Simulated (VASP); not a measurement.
# Sn5Ge (P3m1) in VASP: relaxation of cell and atoms with r2SCAN

Aim: the relaxation of cell and atoms of Sn5Ge with r2SCAN.

Everything below comes from runs of VASP 6.6.1. Logs are shortened: lines on timing, memory, paths and dates and some standing lists are left out, and cuts for length are marked.

## (1) The cell of the first run

It takes space group P3m1 (No. 156, trigonal). Conventional cell: a = 4.611 Å, b = 4.611 Å, c = 11.283 Å, α = 90.00°, β = 90.00°, γ = 120.00°. Ge (site symmetry 3m) has 4 Sn at 2.70 to 2.78 Å within 3.6 Å. Within 3.8 Å of Sn (site symmetry 3m) lie 4 Sn at 2.85 to 2.89 Å. Within 3.8 Å of Sn (site symmetry 3m) lie 4 Sn at 2.85 to 2.87 Å. Sn (site symmetry 3m) has 3 Ge at 2.78 Å and 1 Sn at 2.89 Å within 3.7 Å. Within 3.8 Å of Sn (site symmetry 3m) lie 4 Sn at 2.85 to 2.87 Å. Within 3.6 Å of Sn (site symmetry 3m) lie 1 Ge at 2.70 Å and 3 Sn at 2.85 Å.

## (2) Relaxation of cell and atoms, r2SCAN

The input, POSCAR:

```
Sn5Ge
1.0
    4.6111391182      0.0000000000      0.0000000000
   -2.3055695591      3.9933636168      0.0000000000
    0.0000000000      0.0000000000     11.2825644354
Ge Sn
1 5
Direct
    0.0000000000      0.0000000000     -0.0010653793
    0.6666666667      0.3333333333      0.6727910324
    0.3333333333      0.6666666667      0.3284359955
    0.6666666667      0.3333333333      0.9288558658
    0.3333333333      0.6666666667      0.5828346987
    0.0000000000      0.0000000000      0.2381477869
```

The input, INCAR.step1:

```
SYSTEM = Sn5Ge
PREC     = Accurate       ! precision mode
ENCUT    = 600            ! plane-wave cutoff, eV
ISMEAR   = -1             ! smearing method
SIGMA    = 0.02           ! smearing width, eV
LREAL    = .False.        ! projectors in reciprocal space
LASPH    = .True.         ! aspherical terms in the spheres
NELM     = 100            ! most SCF steps
GGA      = PE             ! functional
ALGO     = Normal         ! electronic algorithm
EDIFF    = 1E-4           ! SCF threshold, eV
LWAVE    = .True.         ! write WAVECAR
LCHARG   = .False.        ! write CHGCAR
```

The input, INCAR.step2:

```
SYSTEM = Sn5Ge
PREC     = Accurate       ! precision mode
ENCUT    = 600            ! plane-wave cutoff, eV
EDIFF    = 1E-7           ! SCF threshold, eV
ISMEAR   = -1             ! smearing method
SIGMA    = 0.02           ! smearing width, eV
LREAL    = .False.        ! projectors in reciprocal space
LASPH    = .True.         ! aspherical terms in the spheres
NELM     = 100            ! most SCF steps
ALGO     = Normal         ! electronic algorithm
ISIF     = 3              ! what is computed and relaxed
LWAVE    = .False.        ! write WAVECAR
LCHARG   = .False.        ! write CHGCAR
METAGGA  = R2SCAN         ! meta-GGA
LMIXTAU  = .True.       
IBRION   = 2              ! ionic algorithm
NSW      = 80             ! ionic steps
EDIFFG   = -0.005         ! ionic threshold
ISTART   = 1
```

The input, KPOINTS:

```
regular mesh
0
Gamma
  6 6 2
  0 0 0
```

Potentials or basis: VASP PAW PBE potentials, release 64 (Ge_d, Sn_d).

Started as:

```
$ cat potpaw_PBE.64/Ge_d/POTCAR potpaw_PBE.64/Sn_d/POTCAR > POTCAR
$ cp INCAR.step1 INCAR
$ mpirun -np 1 vasp_std > vasp.out
$ cp INCAR.step2 INCAR
$ mpirun -np 1 vasp_std > vasp.out
```

OUTCAR:

```text
SYSTEM = Sn5Ge
   PREC = Accurate
   ENCUT = 600
   EDIFF = 1E-7
   ISMEAR = -1
   LREAL = .False.
   LASPH = .True.
   NELM = 100
   ISIF = 3
   METAGGA = R2SCAN
   IBRION = 2
   NSW = 80
   EDIFFG = -0.005
   ISTART = 1

 ion  position               nearest neighbor table
   1  0.000  0.000  0.999-   6 2.70   4 2.78   4 2.78   4 2.78
   2  0.667  0.333  0.673-   5 2.85   5 2.85   5 2.85   4 2.89
   3  0.333  0.667  0.328-   6 2.85   6 2.85   6 2.85   5 2.87
   4  0.667  0.333  0.929-   1 2.78   1 2.78   1 2.78   2 2.89
   5  0.333  0.667  0.583-   2 2.85   2 2.85   2 2.85   3 2.87
   6  0.000  0.000  0.238-   1 2.70   3 2.85   3 2.85   3 2.85

  LATTYP: Found a hexagonal cell.
 ALAT       =     4.6111391182
 C/A-ratio  =     2.4468063414

  Lattice vectors:

 A1 = (   4.6111391182,   0.0000000000,   0.0000000000)
 A2 = (  -2.3055695591,   3.9933636168,   0.0000000000)
 A3 = (   0.0000000000,   0.0000000000,  11.2825644354)

Analysis of symmetry for initial positions (statically):
=====================================================================
 Subroutine PRICEL returns:
 Original cell was already a primitive cell.

 Routine SETGRP: Setting up the symmetry group for a
 hexagonal supercell.

 Subroutine GETGRP returns: Found  6 space group operations
 (whereof  6 operations were pure point group operations)
 out of a pool of 24 trial point group operations.

The static configuration has the point symmetry C_3v.

Analysis of symmetry for dynamics (positions and initial velocities):
=====================================================================
 Subroutine PRICEL returns:
 Original cell was already a primitive cell.

 Routine SETGRP: Setting up the symmetry group for a
 hexagonal supercell.

 Subroutine GETGRP returns: Found  6 space group operations
 (whereof  6 operations were pure point group operations)
 out of a pool of 24 trial point group operations.

The dynamic configuration has the point symmetry C_3v.

 Subroutine INISYM returns: Found  6 space group operations
 (whereof  6 operations are pure point group operations),
 and found     1 'primitive' translations

----------------------------------------------------------------------------------------

                                     Primitive cell

  volume of cell :     207.7566

  direct lattice vectors                    reciprocal lattice vectors
     4.611139118  0.000000000  0.000000000     0.216866153  0.125207732  0.000000000
    -2.305569559  3.993363617  0.000000000     0.000000000  0.250415463  0.000000000
     0.000000000  0.000000000 11.282564435     0.000000000  0.000000000  0.088632332

  length of vectors
     4.611139118  4.611139118 11.282564435     0.250415463  0.250415463  0.088632332

  position of ions in fractional coordinates (direct lattice)
     0.000000000  0.000000000  0.998934621
     0.666666667  0.333333333  0.672791032
     0.333333333  0.666666667  0.328435996
     0.666666667  0.333333333  0.928855866
     0.333333333  0.666666667  0.582834699
     0.000000000  0.000000000  0.238147787

  ion indices of the primitive-cell ions
   primitive index   ion index
                 1           1
                 2           2
                 3           3
                 4           4
                 5           5
                 6           6

----------------------------------------------------------------------------------------

 KPOINTS: regular mesh

Automatic generation of k-mesh.
 Grid dimensions read from file:
 generate k-points for:    6    6    2

 Generating k-lattice:

  Cartesian coordinates                     Fractional coordinates (reciprocal lattice)
     0.036144359  0.020867955  0.000000000     0.166666667  0.000000000  0.000000000
     0.000000000  0.041735911  0.000000000     0.000000000  0.166666667  0.000000000
     0.000000000  0.000000000  0.044316166     0.000000000  0.000000000  0.500000000

  Length of vectors
     0.041735911  0.041735911  0.044316166

  Shift w.r.t. Gamma in fractional coordinates (k-lattice)
     0.000000000  0.000000000  0.000000000

 Subroutine IBZKPT returns following result:
 ===========================================

 Found     14 irreducible k-points:

 Following reciprocal coordinates:
            Coordinates               Weight
  0.000000  0.000000  0.000000      1.000000
  0.166667  0.000000  0.000000      6.000000
  0.333333  0.000000  0.000000      6.000000
  0.500000  0.000000  0.000000      3.000000
  0.166667  0.166667  0.000000      6.000000
  0.333333  0.166667  0.000000     12.000000
  0.333333  0.333333  0.000000      2.000000
  0.000000  0.000000  0.500000      1.000000
  0.166667  0.000000  0.500000      6.000000
  0.333333  0.000000  0.500000      6.000000
  0.500000  0.000000  0.500000      3.000000
  0.166667  0.166667  0.500000      6.000000
  0.333333  0.166667  0.500000     12.000000
  0.333333  0.333333  0.500000      2.000000
   k-points           NKPTS =     14   k-points in BZ     NKDIM =     14   number of bands    NBANDS=     50
   number of dos      NEDOS =    301   number of ions     NIONS =      6
   total plane-waves  NPLWV = 144000
   dimension x,y,z NGX =    40 NGY =   40 NGZ =   90
   dimension x,y,z NGXF=    80 NGYF=   80 NGZF=  180
   ions per type =               1   5
   NGX,Y,Z   is equivalent  to a cutoff of  14.42, 14.42, 13.26 a.u.
   NGXF,Y,Z  is equivalent  to a cutoff of  28.84, 28.84, 26.52 a.u.
 SYSTEM =  Sn5Ge
   PREC   = accura    normal or accurate (medium, high low for compatibility)
   ISTART =      1    job   : 0-new  1-cont  2-samecut
   ICHARG =      0    charge: 1-file 2-atom 10-const
   ISPIN  =      1    spin polarized calculation?
   LNONCOLLINEAR =      F non collinear calculations
   LSORBIT =      F    spin-orbit coupling
   LASPH  =      T    aspherical Exc in radial PAW
   ENCUT  =  600.0 eV  44.10 Ry    6.64 a.u.   9.21  9.21 22.53*2*pi/ulx,y,z
   NELM   =    100;   NELMIN=  2; NELMDL=  0     # of ELM steps
   EDIFF  = 0.1E-06   stopping-criterion for ELM
   LREAL  =      F    real-space projection
   EDIFFG = -.5E-02   stopping-criterion for IOM
   NSW    =     80    number of steps for IOM
   IBRION =      2    ionic relax: 0-MD 1-quasi-New 2-CG
   NFREE  =      1    steps in history (QN), initial steepest desc. (CG)
   ISIF   =      3    stress and relaxation
   ISYM   =      2    0-nonsym 1-usesym 2-fastsym
   POTIM  = 0.5000    time-step for ionic-motion
   TEBEG  =    0.0;   TEEND  =   0.0 temperature during run
   PSTRESS=    0.0 pullay stress
   NELECT =      84.0000    total number of electrons
   NUPDOWN=      -1.0000    fix difference up-down
   EMIN   =  10.00;   EMAX   =-10.00  energy-range for DOS
   EFERMI =   0.00;   METHOD = LEGACY
   ISMEAR =    -1;   SIGMA  =   0.02  broadening in eV -4-tet -1-fermi 0-gaus
   EFERMI_NEDOS =   21; number of points for ismear=-14 and -15
   IALGO  =     38    algorithm
   IMIX   =      4    mixing-type and parameters
     AMIX     =   0.40;   BMIX     =  1.00
     AMIX_MAG =   1.60;   BMIX_MAG =  1.00
  volume/ion in A,a.u.               =      34.63       233.67
  Fermi-wavevector in a.u.,A,eV,Ry     =   1.210551  2.287609 19.938424  1.465433
  Thomas-Fermi vector in A             =   2.346094
   LORBIT       =      0    0 simple, 1 ext, 2 COOP (PROOUT), +10 PAW based schemes
   METAGGA = R2SCAN    functional components
   LHFCALC =     F    Hartree Fock is set to
   AEXX    =    0.0000 exact exchange contribution
   IVDW    =     0    specifies the selected vdW correction
   LEPSILON=     F    determine dielectric tensor
   LRPA    =     F    only Hartree local field effects (RPA)
 conjugate gradient relaxation of ions
 non-spin polarized calculation
  energy-cutoff  :      600.00
  volume of cell :      207.76
 maximum number of plane-waves:      6972
 NGX is ok and might be reduce to    40
   NGX = 19   NGY = 19   NGZ = 45

--------------------------------------- Ionic step        1  -------------------------------------------

 number of electron      84.0000007 magnetization

 Free energy of the ion-electron system (eV)
  ---------------------------------------------------
  ext. energy  EPLUGINS =         0.00000000
  ---------------------------------------------------
  free energy    TOTEN  =      -137.33264448 eV

  energy without entropy =     -137.33140012  energy(sigma->0) =     -137.33202230

 E-fermi :   4.6927     XC(G=0):  -9.4085

 val. band max:        4.5294049702   @ k =   0.0000   0.0000   0.5000
 cond. band min:       4.7116875508   @ k =   0.5000   0.0000   0.5000
 fundamental gap:      0.1822825806
 Fermi energy:         4.6927061925

 k-point     1 :       0.0000    0.0000    0.0000
  band No.  band energies     occupation
      1     -20.6157      2.00000
      2     -20.6157      2.00000
      3     -20.6142      2.00000
      4     -20.5983      2.00000
      5     -20.5983      2.00000
      6     -17.5927      2.00000
[... 844 lines left out ...]
  FREE ENERGIE OF THE ION-ELECTRON SYSTEM (eV)
  ---------------------------------------------------
  free  energy   TOTEN  =      -137.3796247203 eV

  energy  without entropy=     -137.3786498411  energy(sigma->0) =     -137.37913728

[... ionic steps 4 to 7 ...]

--------------------------------------- Ionic step        8  -------------------------------------------

 number of electron      83.9999994 magnetization

------------------------ aborting loop because EDIFF is reached ----------------------------------------

  FORCE on cell =-STRESS in cart. coord.  units (eV):
  Direction    XX          YY          ZZ          XY          YZ          ZX
  --------------------------------------------------------------------------------------
  -------------------------------------------------------------------------------------
  Total        0.0176498      0.0176498      0.0068367      0.0000000      0.0000000      0.0000000
  in kB        0.1418505      0.1418505      0.0549458      0.0000000      0.0000000      0.0000000
  external PRESSURE =       0.1128823 kB  Pullay stress =       0.0000000 kB
[... 65 lines left out ...]
  energy  without entropy=     -137.3786871670  energy(sigma->0) =     -137.37918971

--------------------------------------- Ionic step       10  -------------------------------------------

 number of electron      83.9999994 magnetization

 Free energy of the ion-electron system (eV)
  ---------------------------------------------------
  ext. energy  EPLUGINS =         0.00000000
  ---------------------------------------------------
  free energy    TOTEN  =      -137.37969678 eV

  energy without entropy =     -137.37867255  energy(sigma->0) =     -137.37918467

 E-fermi :   5.1697     XC(G=0):  -9.6018

 val. band max:        5.1571336485   @ k =   0.0000   0.0000   0.0000
 cond. band min:       5.2133662504   @ k =   0.5000   0.0000   0.5000
 fundamental gap:      0.0562326019
 Fermi energy:         5.1696732218

 k-point     1 :       0.0000    0.0000    0.0000
  band No.  band energies     occupation
      1     -20.2339      2.00000
      2     -20.2339      2.00000
      3     -20.2318      2.00000
      4     -20.2136      2.00000
      5     -20.2136      2.00000
      6     -17.2388      2.00000
[... 764 lines left out ...]
  FREE ENERGIE OF THE ION-ELECTRON SYSTEM (eV)
  ---------------------------------------------------
  free  energy   TOTEN  =      -137.3796967806 eV

  energy  without entropy=     -137.3786725543  energy(sigma->0) =     -137.37918467

 reached required accuracy - stopping structural energy minimisation
```

Wall time 2.1 h (1 thread of Oxide Virtual Turin-like, shared host); peak memory 0.49 GiB.

What came out:

| Item | Value |
| --- | --- |
| Free energy | -137.3797 eV |
| Relaxed volume | 33.23 Å³/atom |
| Relaxed cell | a = 4.552 Å, b = 4.552 Å, c = 11.111 Å, α = 90.00°, β = 90.00°, γ = 120.00° |
| Space group after relaxing (to 0.1 Å) | P3m1 (No. 156) |
| Energy gained by relaxing | 7.8 meV/atom |
| Ionic steps | 10 |
| Pressure after relaxing | 0.0 GPa |
| Band gap on the k mesh | zero (bands 42 and 43 overlap by 0.33 eV) |

Forces in eV/Å, atoms in the order of the input:
```
Ge   0.000  0.000  0.001
Sn   0.000  0.000  0.000
Sn   0.000  0.000 -0.003
Sn   0.000  0.000  0.003
Sn   0.000  0.000  0.000
Sn   0.000  0.000 -0.001
```

Step by step:
```tsv
step	energy change (eV)	largest force (eV/Å)	pressure (GPa)	volume (Å³)
1	0.0000	0.0719	-1.71	207.76
2	-0.0422	0.0395	0.62	196.83
3	-0.0470	0.0143	0.01	199.37
4	-0.0470	0.0133	-0.03	199.54
5	-0.0470	0.0129	-0.03	199.53
6	-0.0470	0.0142	-0.03	199.53
7	-0.0470	0.0057	0.01	199.34
8	-0.0470	0.0066	0.01	199.35
9	-0.0470	0.0066	0.01	199.36
10	-0.0471	0.0029	0.00	199.38
```

Final structure:
```
Ge Sn
1.0
     4.55205    0.00000    0.00000
    -2.27602    3.94219    0.00000
     0.00000    0.00000   11.11080
Ge Sn
1 5
Direct
  0.00000 0.00000 0.99906
  0.66667 0.33333 0.67275
  0.33333 0.66667 0.32813
  0.66667 0.33333 0.92881
  0.33333 0.66667 0.58289
  0.00000 0.00000 0.23836
```

Caveat: semilocal functionals underestimate gaps, and a narrow one can read as zero; the PAW data sets were made with another functional, which shifts forces and pressure a little; spin-orbit coupling is left out, which moves the levels of the heavy elements.

The gap in the log of VASP goes by the Fermi energy; the results here count the filled bands.